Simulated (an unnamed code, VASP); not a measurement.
# Two plane-wave programs on Ni

File INCAR:

```
PREC = Accurate
ENCUT = 690
EDIFF = 1E-6
ISMEAR = -1
SIGMA = 0.05
LREAL = F
LASPH = T
NELM = 200
ALGO = Normal
ISIF = 2
LWAVE = F
LCHARG = F
ISPIN = 2
MAGMOM = 1.5
LORBIT = 11
LMAXMIX = 4
GGA = PE
NBANDS = 19
GGA_COMPAT = F
```

KPOINTS

```
Automatic mesh
0
Gamma
  15 15 15
```

The input POSCAR:

```
Ni
1.0
   -1.3568446506      1.3568446506      1.4390640888
    1.3568446506     -1.3568446506      1.4390640888
    1.3568446506      1.3568446506     -1.4390640888
Ni
1
Direct
    0.0000000000      0.0000000000      0.0000000000
```

Input for the unnamed code:

```yaml
crystal:
  lattice:
    - [-1.3568446506, 1.3568446506, 1.4390640888]
    - [1.3568446506, -1.3568446506, 1.4390640888]
    - [1.3568446506, 1.3568446506, -1.4390640888]
  atoms:
    - { symbol: Ni, position: [0.0, 0.0, 0.0], spin: 1.5 }
magnetization:
  spin_polarized: true
kpoints:
  mp_grid: { grid: [15, 15, 15] }
scf:
  occupations: { method: fermi_dirac, width: 0.05 }
  lower_state_search: "off"
hamiltonian:
  xc: pbe
  pseudopotentials: { kind: paw }
output:
  forces: true
  stress: true
  eigenvalues: true
  write_density: true
  write_potential: true
  elf: true
  volumetric_format: npy
```

Change from the starting cell: stretched by +4 % along [0.0, 0.0, 1.0] at fixed volume; collinear moments without spin-orbit coupling, PAW files.

Alike in both runs: task single point; functional PBE; k mesh 15 × 15 × 15; occupations fermi-dirac, width 0.05 eV; collinear spin.

|  | VASP | unnamed code |
| --- | --- | --- |
| version | VASP 6.6.1 | unnamed code |
| potentials or method | VASP PAW PBE potentials, release 64 (Ni_sv_GW) | PAW with the unnamed code's default frozen-core files, scalar-relativistic |
| plane-wave cutoff (eV) | 690 | 420 |
| valence electrons in the cell | 18 | 18 |

|  | VASP | unnamed code | unnamed code less VASP |
| --- | --- | --- | --- |
| pressure (GPa) | 6.4 | 7.6 | +1.24 |
| traceless stress, the component that is largest in VASP (GPa) | 3.45 | 3.44 | -0.003 |
| net moment per atom (μB) | 0.56 | 0.56 | +0.002 |
| size of the moment on the site where the two differ most (μB) | 0.59 | 0.59 | +0.002 |

Site moments also hang on the region over which each program counts them. With one functional, cell and mesh, what is left measures potentials, basis and numerics.

How long it took:

|  | unnamed code | VASP |
| --- | --- | --- |
| wall time | 6.4 s | not given |
| run on | 2 threads | 1 core |
| processor | Arm Neoverse V1 | Intel Xeon Platinum 8488C (Sapphire Rapids) |
| launch command | `dft run input.yaml --threads 2 --pin off --max-ram 4096MiB --backend cpu --events-out ev --progress --plain --runs-dir out` | `mpirun -np 1 vasp_std > vasp.out` |

Each run was timed once on a shared host, so it is rough. A time includes anything else that the run computed. The unnamed code was a development build. These times show the scale of the cost.
